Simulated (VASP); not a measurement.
# SnO (Pmn2_1) in VASP: a series of runs

SnO is run at these levels: PBEsol+D3(BJ); tasks: single point.

All numbers are computed with VASP 6.6.1; they aren't measurements. Logs are shortened: lines on timing, memory, paths and dates and some standing lists are left out, and cuts for length are marked.

## 1. The cell of the first run

The structure is orthorhombic, space group Pmn2_1 (No. 31). The conventional cell has a = 3.542 Å, b = 5.990 Å, c = 3.788 Å, α = 90.00°, β = 90.00°, γ = 90.00°. Sn (site symmetry m) has 3 O at 2.19 to 2.21 Å within 2.9 Å. O (site symmetry m) has 3 Sn at 2.19 to 2.21 Å and 4 O at 2.90 Å within 3.0 Å.

## 2. Single point, PBEsol+D3(BJ)

File INCAR:

```
PREC = Accurate
ENCUT = 520
EDIFF = 1E-6
ISMEAR = 0
SIGMA = 0.05
LREAL = False
LASPH = True
NELM = 60
ALGO = Normal
ISIF = 2
LWAVE = False
LCHARG = False
GGA = PS
IVDW = 12
NBANDS = 28
```

File KPOINTS:

```
Automatic mesh
0
Gamma
  10 6 8
```

File POSCAR:

```
SnO
1.0
    3.5417687074      0.0000000000      0.0000000000
    0.0000000000      5.9899654367      0.0000000000
    0.0000000000      0.0000000000      3.7884459323
Sn O
2 2
Direct
    0.0000000000      0.2319090000      0.5131440000
    0.5000000000      0.7680910000      0.0131440000
    0.0000000000      0.8912500000      0.7368570000
    0.5000000000      0.1087500000      0.2368570000
```

Potentials or basis: VASP PAW PBE potentials, release 64 (Sn_d, O).

Launch:

```
$ cat potpaw_PBE.64/Sn_d/POTCAR potpaw_PBE.64/O/POTCAR > POTCAR
$ mpirun -np 1 vasp_std > vasp.out
```

OUTCAR:

```text
PREC = Accurate
   ENCUT = 520
   EDIFF = 1E-6
   ISMEAR = 0
   LREAL = False
   LASPH = True
   NELM = 60
   ISIF = 2
   GGA = PS
   IVDW = 12
 IVDW          = 12

 ion  position               nearest neighbor table
   1  0.000  0.232  0.513-   4 2.19   4 2.19   3 2.21
   2  0.500  0.768  0.013-   3 2.19   3 2.19   4 2.21
   3  0.000  0.891  0.737-   2 2.19   2 2.19   1 2.21
   4  0.500  0.109  0.237-   1 2.19   1 2.19   2 2.21

  LATTYP: Found a simple orthorhombic cell.
 ALAT       =     3.5417687074
 B/A-ratio  =     1.0696480333
 C/A-ratio  =     1.6912356316

  Lattice vectors:

 A1 = (  -3.5417687074,   0.0000000000,   0.0000000000)
 A2 = (   0.0000000000,   0.0000000000,   3.7884459323)
 A3 = (   0.0000000000,   5.9899654367,   0.0000000000)

Analysis of symmetry for initial positions (statically):
=====================================================================
 Subroutine PRICEL returns:
 Original cell was already a primitive cell.

 Routine SETGRP: Setting up the symmetry group for a
 simple orthorhombic supercell.

 Subroutine GETGRP returns: Found  4 space group operations
 (whereof  2 operations were pure point group operations)
 out of a pool of  8 trial point group operations.

The static configuration has the point symmetry C_1h.
 The point group associated with its full space group is C_2v.

Analysis of symmetry for dynamics (positions and initial velocities):
=====================================================================
 Subroutine PRICEL returns:
 Original cell was already a primitive cell.

 Routine SETGRP: Setting up the symmetry group for a
 simple orthorhombic supercell.

 Subroutine GETGRP returns: Found  4 space group operations
 (whereof  2 operations were pure point group operations)
 out of a pool of  8 trial point group operations.

The dynamic configuration has the point symmetry C_1h.
 The point group associated with its full space group is C_2v.

 Subroutine INISYM returns: Found  4 space group operations
 (whereof  2 operations are pure point group operations),
 and found     1 'primitive' translations

----------------------------------------------------------------------------------------

                                     Primitive cell

  volume of cell :      80.3722

  direct lattice vectors                    reciprocal lattice vectors
     3.541768707  0.000000000  0.000000000     0.282344806  0.000000000  0.000000000
     0.000000000  5.989965437  0.000000000     0.000000000  0.166945871  0.000000000
     0.000000000  0.000000000  3.788445932     0.000000000  0.000000000  0.263960478

  length of vectors
     3.541768707  5.989965437  3.788445932     0.282344806  0.166945871  0.263960478

  position of ions in fractional coordinates (direct lattice)
     0.000000000  0.231909000  0.513144000
     0.500000000  0.768091000  0.013144000
     0.000000000  0.891250000  0.736857000
     0.500000000  0.108750000  0.236857000

  ion indices of the primitive-cell ions
   primitive index   ion index
                 1           1
                 2           2
                 3           3
                 4           4

----------------------------------------------------------------------------------------

 KPOINTS: Automatic mesh

Automatic generation of k-mesh.
 Grid dimensions read from file:
 generate k-points for:   10    6    8

 Generating k-lattice:

  Cartesian coordinates                     Fractional coordinates (reciprocal lattice)
     0.028234481  0.000000000  0.000000000     0.100000000  0.000000000  0.000000000
     0.000000000  0.027824312  0.000000000     0.000000000  0.166666667  0.000000000
     0.000000000  0.000000000  0.032995060     0.000000000  0.000000000  0.125000000

  Length of vectors
     0.028234481  0.027824312  0.032995060

  Shift w.r.t. Gamma in fractional coordinates (k-lattice)
     0.000000000  0.000000000  0.000000000

 Subroutine IBZKPT returns following result:
 ===========================================

 Found    120 irreducible k-points:

 Following reciprocal coordinates:
[... 43 lines left out ...]
  ---------------------------------------------------
  free energy    TOTEN  =       -23.66752283 eV

  energy without entropy =      -23.66752283  energy(sigma->0) =      -23.66752283

 E-fermi :   5.0566     XC(G=0):  -9.8112

 val. band max:        4.7767584863   @ k =   0.0000   0.0000   0.0000
 cond. band min:       6.0143996300   @ k =   0.0000   0.5000   0.3750
 fundamental gap:      1.2376411437
 Fermi energy:         5.0565736778

 k-point     1 :       0.0000    0.0000    0.0000
  band No.  band energies     occupation
      1     -16.2994      2.00000
      2     -16.0884      2.00000
      3     -16.0338      2.00000
      4     -15.9916      2.00000
      5     -15.9728      2.00000
      6     -15.9535      2.00000
[... 20 lines left out ...]
     27      13.4748      0.00000
     28      14.3620      0.00000

 k-point     2 :       0.1000    0.0000    0.0000
  band No.  band energies     occupation
      1     -16.2958      2.00000
      2     -16.0865      2.00000
      3     -16.0318      2.00000
      4     -16.0024      2.00000
      5     -15.9751      2.00000
      6     -15.9532      2.00000
[... 20 lines left out ...]
     27      13.5139      0.00000
     28      14.9475      0.00000

 k-point     3 :       0.2000    0.0000    0.0000
  band No.  band energies     occupation
      1     -16.2891      2.00000
      2     -16.1048      2.00000
      3     -16.0253      2.00000
      4     -16.0134      2.00000
      5     -15.9787      2.00000
      6     -15.9533      2.00000
[... 20 lines left out ...]
     27      13.5526      0.00000
     28      14.9058      0.00000

 k-point     4 :       0.3000    0.0000    0.0000
  band No.  band energies     occupation
      1     -16.2849      2.00000
      2     -16.1605      2.00000
      3     -16.0145      2.00000
      4     -16.0043      2.00000
      5     -15.9789      2.00000
      6     -15.9554      2.00000
[... 578 lines left out ...]
     27      13.5482      0.00000
     28      14.1639      0.00000

 k-point    23 :       0.4000    0.5000    0.0000
  band No.  band energies     occupation
      1     -16.2826      2.00000
      2     -16.2221      2.00000
      3     -16.0020      2.00000
      4     -15.9979      2.00000
      5     -15.9704      2.00000
      6     -15.9609      2.00000
[... 20 lines left out ...]
     27      13.1753      0.00000
     28      14.0682      0.00000

 k-point    24 :       0.5000    0.5000    0.0000
  band No.  band energies     occupation
      1     -16.2635      2.00000
      2     -16.2635      2.00000
      3     -15.9965      2.00000
      4     -15.9965      2.00000
      5     -15.9658      2.00000
      6     -15.9658      2.00000
[... 20 lines left out ...]
     27      13.6111      0.00000
     28      13.6111      0.00000

 [... further k-points ...]

------------------------ aborting loop because EDIFF is reached ----------------------------------------

 Edisp (eV)   -0.74603

 E8    (eV) :    -0.4926

  FORCE on cell =-STRESS in cart. coord.  units (eV):
  Direction    XX          YY          ZZ          XY          YZ          ZX
  --------------------------------------------------------------------------------------
  -------------------------------------------------------------------------------------
  Total      -4.56404    -4.10920    -2.11600     0.00000     0.00000     0.00000
  in kB     -90.98169   -81.91483   -42.18144     0.00000     0.00000     0.00000
  external pressure =      -71.69 kB  Pullay stress =        0.00 kB

 VOLUME and BASIS-vectors are now :
 -----------------------------------------------------------------------------
  energy-cutoff  :      520.00
  volume of cell :       80.37
      direct lattice vectors                 reciprocal lattice vectors
     3.541768707  0.000000000  0.000000000     0.282344806  0.000000000  0.000000000
     0.000000000  5.989965437  0.000000000     0.000000000  0.166945871  0.000000000
     0.000000000  0.000000000  3.788445932     0.000000000  0.000000000  0.263960478

 POSITION                                       TOTAL-FORCE (eV/Angst)
 -----------------------------------------------------------------------------------
      0.00000      1.38913      1.94402         0.000000     -0.940643      0.029520
      1.77088      4.60084      0.04980         0.000000      0.940643      0.029520
      0.00000      5.33856      2.79154         0.000000      0.175481     -0.029520
      1.77088      0.65141      0.89732         0.000000     -0.175481     -0.029520
 -----------------------------------------------------------------------------------
    total drift:                                0.000000      0.000000      0.001114

  FREE ENERGIE OF THE ION-ELECTRON SYSTEM (eV)
  ---------------------------------------------------
  free  energy   TOTEN  =       -24.4135547852 eV

  energy  without entropy=      -24.4135547852  energy(sigma->0) =      -24.41355479
```

It took 7.4 min on 1 thread of Oxide Virtual Turin-like, shared host; peak memory 0.32 GiB.

What came out:

- Free energy: -24.4136 eV
- Pressure: -7.2 GPa
- Largest force: 0.941 eV/Å
- Band gap on the k mesh: 1.24 eV (least direct gap 2.35 eV)
- Dispersion energy per atom: -0.187 eV

Forces in eV/Å, atoms in the order of the input:
```
Sn   0.000 -0.941  0.030
Sn   0.000  0.941  0.030
O    0.000  0.175 -0.030
O    0.000 -0.175 -0.030
```

Levels at points of the mesh, in eV from the valence-band top:
```tsv
k point	band 16	band 17	band 18	band 19	band 20	band 21	band 22	band 23	band 24	band 25
(0.00, 0.00, 0.00)	-3.97	-3.23	-2.71	-1.80	0.00	2.72	3.28	5.96	5.99	6.97
(0.50, 0.00, 0.00)	-4.04	-2.37	-2.37	-1.44	-1.44	2.77	2.77	5.37	5.37	6.71
(0.00, 0.50, 0.00)	-4.00	-3.62	-2.74	-1.61	-1.48	3.56	4.11	4.52	5.38	6.04
(0.50, 0.50, 0.00)	-3.79	-2.37	-2.37	-1.33	-1.33	2.01	2.01	6.34	6.34	7.15
(0.00, 0.00, 0.50)	-3.42	-3.32	-3.32	-1.38	-1.38	1.76	1.76	5.17	5.17	7.12
(0.50, 0.00, 0.50)	-3.95	-3.25	-3.25	-1.17	-1.17	1.93	1.93	4.28	4.28	6.47
(0.00, 0.50, 0.50)	-3.32	-2.97	-2.97	-1.39	-1.39	1.54	1.54	5.18	5.18	7.01
(0.50, 0.50, 0.50)	-4.08	-3.45	-3.45	-0.62	-0.62	2.26	2.26	3.79	3.79	5.79
```

Caveat: the cell stands under tension; the PAW data sets were made with another functional, which shifts forces and pressure a little; spin-orbit coupling is left out, which moves the levels of the heavy elements. A k mesh can miss the band edges.

## 3. Single point, PBEsol+D3(BJ)

File INCAR:

```
SYSTEM = SnO
ALGO = Normal
EDIFF = 1E-6
ENCUT = 520
GGA = PS
ISIF = 2
ISMEAR = 0
IVDW = 12
LASPH = .True.
LCHARG = .False.
LREAL = .False.
LWAVE = .False.
NBANDS = 28
NELM = 60
PREC = Accurate
SIGMA = 0.05
```

File KPOINTS:

```
k-points
0
Gamma
  10 6 8
  0 0 0
```

File POSCAR:

```
SnO
1.0
    3.1571805821      0.0000000000      0.0000000000
    0.0000000000      5.3395362956      0.0000000000
    0.0000000000      0.0000000000      4.7676310594
Sn O
2 2
Direct
    0.0000000000      0.2319090000      0.5131440000
    0.5000000000      0.7680910000      0.0131440000
    0.0000000000      0.8912500000      0.7368570000
    0.5000000000      0.1087500000      0.2368570000
```

Potentials or basis: VASP PAW PBE potentials, release 64 (Sn_d, O).

Launch:

```
$ cat potpaw_PBE.64/Sn_d/POTCAR potpaw_PBE.64/O/POTCAR > POTCAR
$ mpirun -np 1 vasp_std > vasp.out
```

It took 7 min on 1 thread of Oxide Virtual Turin-like, shared host; peak memory 0.31 GiB.

Results (log left out):

- Free energy: -24.4404 eV
- Pressure: -2.6 GPa
- Largest force: 0.429 eV/Å
- Band gap on the k mesh: 1.12 eV (least direct gap 1.35 eV)
- Dispersion energy per atom: -0.188 eV

Forces on the atoms (eV/Å):
```
Sn   0.000 -0.038 -0.427
Sn   0.000  0.038 -0.427
O    0.000  0.025  0.427
O    0.000 -0.025  0.427
```

Stress tensor (GPa, compression positive):
```
-0.57  0.00  0.00
 0.00 -1.73  0.00
 0.00  0.00 -5.42
```

Levels at points of the mesh, in eV from the valence-band top:
```csv
k point,band 17,band 18,band 19,band 20,band 21,band 22,band 23,band 24
"(0.00, 0.00, 0.00)",-3.15,-2.30,-2.16,-0.29,2.21,3.42,5.91,6.34
"(0.50, 0.00, 0.00)",-2.54,-2.54,-0.89,-0.89,2.19,2.19,5.63,5.63
"(0.00, 0.50, 0.00)",-3.12,-2.31,-1.41,-1.13,3.35,3.58,3.92,5.94
"(0.50, 0.50, 0.00)",-2.70,-2.70,-0.41,-0.41,1.57,1.57,6.17,6.17
"(0.00, 0.00, 0.50)",-2.72,-2.72,-2.01,-2.01,3.48,3.48,5.13,5.13
"(0.50, 0.00, 0.50)",-2.88,-2.88,-0.91,-0.91,1.88,1.88,5.04,5.04
"(0.00, 0.50, 0.50)",-2.72,-2.72,-1.57,-1.57,2.14,2.14,6.73,6.73
"(0.50, 0.50, 0.50)",-3.25,-3.25,-0.22,-0.22,2.11,2.11,4.71,4.71
```

Caveat: the PAW data sets were made with another functional, which shifts forces and pressure a little; spin-orbit coupling is left out, which moves the levels of the heavy elements. A k mesh can miss the band edges.

## 4. Single point, PBEsol+D3(BJ)

File INCAR:

```
  ALGO = Normal
  EDIFF = 1E-6
  ENCUT = 520
  GGA = PS
  ISIF = 2
  ISMEAR = 0
  IVDW = 12
  LASPH = T
  LCHARG = F
  LREAL = F
  LWAVE = F
  NBANDS = 28
  NELM = 100
  PREC = Accurate
  SIGMA = 0.05
```

File KPOINTS:

```
k-points
0
Gamma
  10 6 8
```

File POSCAR:

```
SnO
1.0
    3.4495615306      0.0000000000      0.0000000000
    0.0000000000      5.8340213737      0.0000000000
    0.0000000000      0.0000000000      3.9936839652
Sn O
2 2
Direct
    0.0000000000      0.2319090000      0.5131440000
    0.5000000000      0.7680910000      0.0131440000
    0.0000000000      0.8912500000      0.7368570000
    0.5000000000      0.1087500000      0.2368570000
```

Launch:

```
$ cat potpaw_PBE.64/Sn_d/POTCAR potpaw_PBE.64/O/POTCAR > POTCAR
$ mpirun -np 1 vasp_std > vasp.out
```

Wall time 7.9 min (1 thread of Oxide Virtual Turin-like, shared host); peak memory 0.32 GiB.

It converged, with:

```
Free energy                : -24.5032 eV
Pressure                   : -5.7 GPa
Largest force              : 0.605 eV/Å
Band gap on the k mesh     : 1.34 eV (least direct gap 2.20 eV)
Dispersion energy per atom : -0.187 eV
```

Forces in eV/Å, atoms in the order of the input:
```
Sn   0.000 -0.605 -0.012
Sn   0.000  0.605 -0.012
O    0.000  0.160  0.012
O    0.000 -0.160  0.012
```

Stress tensor (GPa, compression positive):
```
-7.04  0.00  0.00
 0.00 -5.99  0.00
 0.00  0.00 -4.10
```

Levels at points of the mesh, in eV from the valence-band top:
```csv
k point,band 18,band 19,band 20,band 21,band 22,band 23
"(0.00, 0.00, 0.00)",-2.74,-1.98,0.00,2.84,2.88,5.80
"(0.50, 0.00, 0.00)",-2.54,-1.41,-1.41,2.62,2.62,5.40
"(0.00, 0.50, 0.00)",-2.76,-1.68,-1.48,3.39,4.10,4.40
"(0.50, 0.50, 0.00)",-2.58,-1.17,-1.17,1.90,1.90,6.24
"(0.00, 0.00, 0.50)",-3.34,-1.55,-1.55,2.13,2.13,5.14
"(0.50, 0.00, 0.50)",-3.26,-1.17,-1.17,1.99,1.99,4.35
"(0.00, 0.50, 0.50)",-2.98,-1.49,-1.49,1.68,1.68,5.48
"(0.50, 0.50, 0.50)",-3.50,-0.57,-0.57,2.35,2.35,3.84
```

Caveat: the cell stands under tension; the PAW data sets were made with another functional, which shifts forces and pressure a little; spin-orbit coupling is left out, which moves the levels of the heavy elements.

## 5. Single point, PBEsol+D3(BJ)

File INCAR:

```
PREC = Accurate
ENCUT = 520
EDIFF = 1E-6
ISMEAR = 0
SIGMA = 0.05
LREAL = False
LASPH = True
NELM = 60
ALGO = Normal
ISIF = 2
LWAVE = False
LCHARG = False
GGA = PS
IVDW = 12
NBANDS = 28
```

File KPOINTS:

```
regular mesh
0
Gamma
  10 6 8
```

File POSCAR:

```
SnO
1.0
    3.2500916658      0.0000000000      0.0000000000
    0.0000000000      5.4966708310      0.0000000000
    0.0000000000      0.0000000000      4.4989406756
Sn O
2 2
Direct
    0.0000000000      0.2319090000      0.5131440000
    0.5000000000      0.7680910000      0.0131440000
    0.0000000000      0.8912500000      0.7368570000
    0.5000000000      0.1087500000      0.2368570000
```

Launch:

```
$ cat potpaw_PBE.64/Sn_d/POTCAR potpaw_PBE.64/O/POTCAR > POTCAR
$ mpirun -np 1 vasp_std > vasp.out
```

It took 7.8 min on 1 thread of Oxide Virtual Turin-like, shared host; peak memory 0.31 GiB.

Results (log left out):

```
Free energy                : -24.5268 eV
Pressure                   : -3.3 GPa
Largest force              : 0.281 eV/Å
Band gap on the k mesh     : 1.23 eV (least direct gap 1.60 eV)
Dispersion energy per atom : -0.188 eV
```

Forces on the atoms (eV/Å):
```
Sn   0.000 -0.121 -0.253
Sn   0.000  0.121 -0.253
O    0.000  0.067  0.253
O    0.000 -0.067  0.253
```

Stress tensor (GPa, compression positive):
```
-2.81  0.00  0.00
 0.00 -2.57  0.00
 0.00  0.00 -4.43
```

Levels at points of the mesh, in eV from the valence-band top:
| k point | band 17 | band 18 | band 19 | band 20 | band 21 | band 22 | band 23 | band 24 |
| --- | --- | --- | --- | --- | --- | --- | --- | --- |
| (0.00, 0.00, 0.00) | -3.47 | -2.46 | -2.08 | -0.09 | 2.43 | 3.33 | 5.83 | 6.09 |
| (0.50, 0.00, 0.00) | -2.55 | -2.55 | -1.04 | -1.04 | 2.40 | 2.40 | 5.59 | 5.59 |
| (0.00, 0.50, 0.00) | -3.44 | -2.48 | -1.46 | -1.22 | 3.29 | 3.71 | 4.37 | 5.59 |
| (0.50, 0.50, 0.00) | -2.67 | -2.67 | -0.61 | -0.61 | 1.74 | 1.74 | 6.24 | 6.24 |
| (0.00, 0.00, 0.50) | -2.95 | -2.95 | -1.80 | -1.80 | 3.13 | 3.13 | 5.19 | 5.19 |
| (0.50, 0.00, 0.50) | -2.99 | -2.99 | -0.95 | -0.95 | 2.03 | 2.03 | 4.84 | 4.84 |
| (0.00, 0.50, 0.50) | -2.87 | -2.87 | -1.51 | -1.51 | 2.06 | 2.06 | 6.42 | 6.42 |
| (0.50, 0.50, 0.50) | -3.31 | -3.31 | -0.27 | -0.27 | 2.30 | 2.30 | 4.47 | 4.47 |

Caveat: the cell stands under tension; the PAW data sets were made with another functional, which shifts forces and pressure a little; spin-orbit coupling is left out, which moves the levels of the heavy elements. A k mesh can miss the band edges.

## 6. Overview

```csv
cell,gap on the mesh (eV),pressure (GPa),largest force (eV/Å)
"a = 3.542, b = 5.990, c = 3.788 Å, 4 atoms",1.24,-7.2,0.94
"a = 3.157, b = 5.340, c = 4.768 Å, 4 atoms",1.12,-2.6,0.43
"a = 3.450, b = 5.834, c = 3.994 Å, 4 atoms",1.34,-5.7,0.60
"a = 3.250, b = 5.497, c = 4.499 Å, 4 atoms",1.23,-3.3,0.28
```

Alike in all rows: task single point; level PBEsol+D3(BJ); potentials or basis VASP PAW PBE potentials, release 64 (Sn_d, O); no spin polarisation; k mesh 10 × 6 × 8; cutoff (eV) 520; smearing gaussian 0.05 eV.

Caveats: the PAW data sets were made with another functional, which shifts forces and pressure a little; spin-orbit coupling is left out, which moves the levels of the heavy elements; the cell stands under tension (at least some runs).

Absolute energies hang on the potentials; compare differences alone.
